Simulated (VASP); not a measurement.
Set up this calculation in VASP 6.6.1, as the native input.

| Property | Result |
| --- | --- |
| Task | single point |
| Functional | PBE |
| Potentials or basis | VASP PAW PBE potentials, release 64 (Mn_pv, O) |
| Cutoff | 520 eV |
| k mesh | 4 × 4 × 6, shifted |
| Occupations | fermi-dirac, width 0.1 eV |
| Spin | collinear spin, antiferromagnetic start |
| Starting moments | [3.0, -3.0, 0.0, 0.0, 0.0, 0.0] μB |
| Hubbard terms | Mn d U = 3.09 eV |
| Dipole correction | no |
| k mesh for the DOS | 6 × 6 × 9 |
| Occupations for the DOS | tetrahedron |
| Further INCAR settings | ALGO = Normal; EDIFF = 1e-06; NBANDS = 38 |

MnO2:

```xyz
6
Lattice="4.3631 0.0000 0.0000 0.0000 4.3631 0.0000 0.0000 0.0000 2.8681" Properties=species:S:1:pos:R:3 pbc="T T T"
Mn    0.0000    0.0000    0.0000
Mn    2.1816    2.1816    1.4341
O     1.3264    1.3264    0.0000
O     3.0367    3.0367    0.0000
O     3.5080    0.8552    1.4341
O     0.8552    3.5080    1.4341
```

One way to write it, as run:

POSCAR

```
MnO2
1.0
    4.3631375000      0.0000000000      0.0000000000
    0.0000000000      4.3631375000      0.0000000000
    0.0000000000      0.0000000000      2.8681157500
Mn O
2 4
Direct
    0.0000000000      0.0000000000      0.0000000000
    0.5000000000      0.5000000000      0.5000000000
    0.3040000000      0.3040000000      0.0000000000
    0.6960000000      0.6960000000      0.0000000000
    0.8040000000      0.1960000000      0.5000000000
    0.1960000000      0.8040000000      0.5000000000
```

INCAR.step1

```
  PREC = Accurate
  ENCUT = 520
  EDIFF = 1E-6
  ISMEAR = -1
  SIGMA = 0.1
  LREAL = F
  LASPH = T
  NELM = 200
  ALGO = Normal
  ISIF = 2
  LWAVE = F
  LCHARG = T
  ISPIN = 2
  MAGMOM = 3 -3 0 0 0 0
  LMAXMIX = 4
  LDAU = T
  LDAUTYPE = 2
  LDAUL = 2 -1
  LDAUU = 3.09 0
  LDAUJ = 0 0
  LDAUPRINT = 1
  GGA = PE
  NBANDS = 38
  GGA_COMPAT = F
  NEDOS = 2001
  LORBIT = 11
```

KPOINTS.step1

```
Automatic mesh
0
Gamma
  4 4 6
  0 0 0.5
```

INCAR.step2

```
  PREC = Accurate
  ENCUT = 520
  EDIFF = 1E-6
  ISMEAR = -5
  SIGMA = 0.1
  LREAL = F
  LASPH = T
  NELM = 200
  ALGO = Normal
  ISIF = 2
  LWAVE = F
  LCHARG = F
  ISPIN = 2
  MAGMOM = 3 -3 0 0 0 0
  LORBIT = 10
  LMAXMIX = 4
  LDAU = T
  LDAUTYPE = 2
  LDAUL = 2 -1
  LDAUU = 3.09 0
  LDAUJ = 0 0
  LDAUPRINT = 1
  GGA = PE
  NBANDS = 38
  NEDOS = 2001
  ICHARG = 11
  GGA_COMPAT = F
```

KPOINTS.step2

```
regular mesh
0
Gamma
  6 6 9
```

Potentials or basis: VASP PAW PBE potentials, release 64 (Mn_pv, O).

Launch:

```console
$ cat potpaw_PBE.64/Mn_pv/POTCAR potpaw_PBE.64/O/POTCAR > POTCAR
$ cp INCAR.step1 INCAR
$ cp KPOINTS.step1 KPOINTS
$ mpirun -np 1 vasp_std > vasp.out
$ cp INCAR.step2 INCAR
$ cp KPOINTS.step2 KPOINTS
$ mpirun -np 1 vasp_std > vasp.out
```

It gave:

```yaml
Net_moment: 0.00 μB per cell
Site_moments: Mn +2.83, -2.83; O -0.02, +0.02 (each value once) μB
Valence_electrons_inside_the_program's_atomic_spheres: Mn 11.72; O 5.06
```

Wall time 3.8 min on 1 thread of Oxide Virtual Turin-like Processor, with other jobs on the host, peak memory 0.23 GiB.
